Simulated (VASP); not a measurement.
## Zr3AlN3: relaxation of cell and atoms with PBE

Zr3AlN3:

```
CELL_PARAMETERS angstrom
3.17655 0.00467 0.03810
-1.58423 2.81155 -0.03330
0.12561 -0.05426 10.53682
ATOMIC_POSITIONS crystal
Zr 0.31125 0.65422 0.74842
Zr 0.69623 0.40399 0.49710
Zr 0.33905 0.65997 0.24689
Al 0.98269 0.99671 0.98586
N 0.66244 0.28049 0.88422
N 0.02667 0.99890 0.64057
N 0.98168 0.00573 0.37692
```

* Program: VASP 6.6.1
* Task: relaxation of cell and atoms
* Functional: PBE
* Potentials or basis: VASP PAW PBE potentials, release 64 (Zr_sv, Al, N)
* Cutoff: 600 eV
* k mesh: 6 × 6 × 2
* Occupations: gaussian, width 0.2 eV
* Spin: no spin polarisation
* Dipole correction: no
* Further INCAR settings: ALGO = Normal; EDIFF = 1e-07; IBRION = 2; EDIFFG = -0.025; NSW = 80; ISIF = 3

| Item | Value |
| --- | --- |
| Relaxed volume | 13.05 Å³/atom |
| Relaxed cell | a = 3.168 Å, b = 3.173 Å, c = 10.486 Å, α = 89.22°, β = 90.06°, γ = 119.90° |
| Space group after relaxing (to 0.1 Å) | Cm (No. 8) |
| Energy gained by relaxing | 97.2 meV/atom |
| Ionic steps | 15 |
| Pressure after relaxing | -0.1 GPa |
| Largest force after relaxing | 0.025 eV/Å |
| Band gap on the k mesh | zero (bands 27 and 28 overlap by 0.84 eV) |

Forces on the atoms (eV/Å):
```
Zr  -0.008  0.004  0.004
Zr  -0.007 -0.007  0.002
Zr   0.007 -0.015  0.006
Al   0.011  0.022 -0.005
N    0.005  0.011 -0.005
N   -0.004  0.008 -0.007
N   -0.004 -0.024  0.007
```

Stress tensor (GPa, compression positive):
```
-0.05 -0.07  0.03
-0.07 -0.24 -0.06
 0.03 -0.06 -0.15
```

The path:
```tsv
step	energy change (eV)	largest force (eV/Å)	pressure (GPa)	volume (Å³)
1	0.0000	1.9187	0.72	94.17
2	-0.4524	0.7159	-4.47	94.96
3	-0.4796	0.6519	-5.50	95.20
4	-0.5364	0.7601	7.15	88.88
5	-0.5876	0.6074	1.59	91.35
6	-0.6537	0.3302	0.47	91.37
7	-0.6556	0.3713	0.31	91.37
8	-0.6744	0.1980	-0.71	91.72
9	-0.6755	0.1607	-1.00	91.82
10	-0.6765	0.1312	1.33	90.77
11	-0.6784	0.1161	0.27	91.24
12	-0.6799	0.0535	0.07	91.29
13	-0.6800	0.0474	0.02	91.31
14	-0.6803	0.0257	-0.07	91.33
15	-0.6804	0.0247	-0.15	91.36
```

Final structure:
```xyz
7
Lattice="3.1678 0.0019 -0.0014 -1.5832 2.7497 0.0212 -0.0067 0.0792 10.4854" Properties=species:S:1:pos:R:3 pbc="T T T"
Zr   -0.0005    1.8625    7.9323
Zr    1.5821    0.9752    5.2134
Zr   -0.0056    1.9061    2.5154
Al    1.5730    2.8083   10.4986
N     1.5805    0.9392    9.3787
N     1.5831    2.7934    6.6481
N    -0.0038    0.0688    3.8187
```

Levels at points of the mesh, in eV from the Fermi level:
| k point | band 23 | band 24 | band 25 | band 26 | band 27 | band 28 | band 29 | band 30 | band 31 | band 32 |
| --- | --- | --- | --- | --- | --- | --- | --- | --- | --- | --- |
| (0.00, 0.00, 0.00) | -3.07 | -3.02 | -2.94 | -0.39 | 0.55 | 0.60 | 1.15 | 1.34 | 1.38 | 1.51 |
| (0.50, 0.00, 0.00) | -4.18 | -3.45 | -2.47 | -1.81 | -0.46 | -0.22 | 1.22 | 3.13 | 3.40 | 3.85 |
| (0.00, 0.50, 0.00) | -4.22 | -3.45 | -2.48 | -1.65 | -0.65 | -0.21 | 1.18 | 3.12 | 3.42 | 3.86 |
| (0.50, 0.50, 0.00) | -4.18 | -3.45 | -2.47 | -1.81 | -0.45 | -0.22 | 1.22 | 3.12 | 3.40 | 3.86 |
| (0.00, 0.00, 0.50) | -3.06 | -3.01 | -2.21 | -0.78 | 0.54 | 0.58 | 1.12 | 1.30 | 1.34 | 1.61 |
| (0.50, 0.00, 0.50) | -4.14 | -3.49 | -2.79 | -1.39 | -0.85 | -0.19 | 1.55 | 3.05 | 3.25 | 3.63 |
| (0.00, 0.50, 0.50) | -4.12 | -3.49 | -2.77 | -1.24 | -0.98 | -0.29 | 1.52 | 3.02 | 3.21 | 3.63 |
| (0.50, 0.50, 0.50) | -4.14 | -3.49 | -2.79 | -1.40 | -0.84 | -0.18 | 1.55 | 3.05 | 3.24 | 3.63 |

Run time: 42 min on 1 thread of Oxide Virtual Turin-like Processor (shared host), peak memory 0.3 GiB.

Caveat: the k points lie up to 0.38 Å⁻¹ apart in the final cell, too coarse for converged energies and pressures of a metal.
